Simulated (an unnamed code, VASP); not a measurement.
## One calculation of GeSbTe3, two programs

```
Ge Sb Te
1.0
     4.93163    0.00000    0.00000
    -2.46581    4.27091    0.00000
     0.00000    0.00000    9.15704
Ge Sb Te
1 1 3
Direct
  0.66667 0.33333 0.00000
  0.33333 0.66667 0.50000
  0.00000 0.00000 0.84802
  0.00000 0.00000 0.15198
  0.66667 0.33333 0.50000
```

Change from the starting cell: species swapped into the GaNi3As type (P-6m2, No. 187).

Alike in both runs: functional PBE; k mesh 12 × 12 × 6; occupations gaussian, width 0.1 eV; no spin polarisation.

The unnamed code relaxed the structure, and its values are those at the end. VASP's run is a single point on that final structure, the one shown.

|  | VASP | unnamed code |
| --- | --- | --- |
| version | VASP 6.6.1 | unnamed code |
| potentials or method | VASP PAW PBE potentials, release 64 (Ge_d, Sb, Te) | scalar-relativistic, plane waves, PAW |
| plane-wave cutoff (eV) | 520 | 420 |
| valence electrons in the cell | 37 | 77 |

```tsv
	VASP	unnamed code	unnamed code less VASP
gap on the k mesh at the Fermi level (eV)	none	none	-
pressure (GPa)	0.0	0.0	-0.01
rms of the force components (eV/Å)	0.007	0.000	-0.0072
```

A gap of «none» marks a metal or a gap that the smearing closes. The functional is the same, so the differences come from potentials, cutoffs and numerics. VASP's potentials hold 37 valence electrons a cell and the unnamed code's 77, so a difference there can come from the potentials and not from the codes.

Neither program's run includes spin-orbit coupling.

Time and hardware:

|  | unnamed code | VASP |
| --- | --- | --- |
| wall time | 28 min | not given |
| run on | 1 thread | 1 core |
| processor | Intel Xeon at 2.7 GHz | Intel Xeon 8259CL |
| launch command | `dft run input.yaml --threads 1 --pin off --max-ram 2560MiB --backend cpu --events-out ev --progress --plain --runs-dir out` | `mpirun -np 1 vasp_std > vasp.out` |

Each time is that of a single run on a shared host, so it is rough. The unnamed code's time covers its whole relaxation, of 25 steps. The unnamed code was a development build.
